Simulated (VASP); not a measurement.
A run of VASP 6.6.1 is set up as follows.

Contents of INCAR:

```
SYSTEM = ZrO2
PREC = Accurate
ENCUT = 600
EDIFF = 1E-6
ISMEAR = -1
SIGMA = 0.01
LREAL = .False.
LASPH = .True.
NELM = 120
ALGO = Normal
ISIF = 2
LWAVE = .False.
LCHARG = .False.
GGA = PE
NBANDS = 33
GGA_COMPAT = .False.
```

The input KPOINTS:

```
regular mesh
0
Gamma
  8 8 5
  0 0 0
```

File POSCAR:

```
ZrO2
1.0
    3.6209944469      0.0000000000      0.0000000000
    0.0000000000      3.6209944469      0.0000000000
    0.0000000000      0.0000000000      5.2824380726
Zr O
2 4
Direct
    0.0000000000      0.0000000000      0.0000000000
    0.5000000004      0.5000000004      0.4999999998
    0.0000000000      0.5000000004      0.3065066292
    0.0000000000      0.5000000004      0.8065066289
    0.5000000004      0.0000000000      0.6934933703
    0.5000000004      0.0000000000      0.1934933706
```

Potentials or basis: VASP PAW PBE potentials, release 64 (Zr_sv, O).

Run with:

```bash
$ cat potpaw_PBE.64/Zr_sv/POTCAR potpaw_PBE.64/O/POTCAR > POTCAR
$ mpirun -np 1 vasp_std > vasp.out
```

Question: Estimate the band gap on the k mesh.

Answer: 4.03 eV (least direct gap 4.12 eV).

Question: Predict the pressure.

Answer: -0.1 GPa.

Stress tensor (GPa, compression positive):
```
 0.02  0.00  0.00
 0.00  0.02  0.00
 0.00  0.00 -0.25
```

A k mesh can miss the band edges.

Cost: the PBE single point behind this (6 atoms in its input) took 1.8 min of wall time on one MPI rank of AMD EPYC 7R43 (Zen 3). The host was shared, so the time is rough.
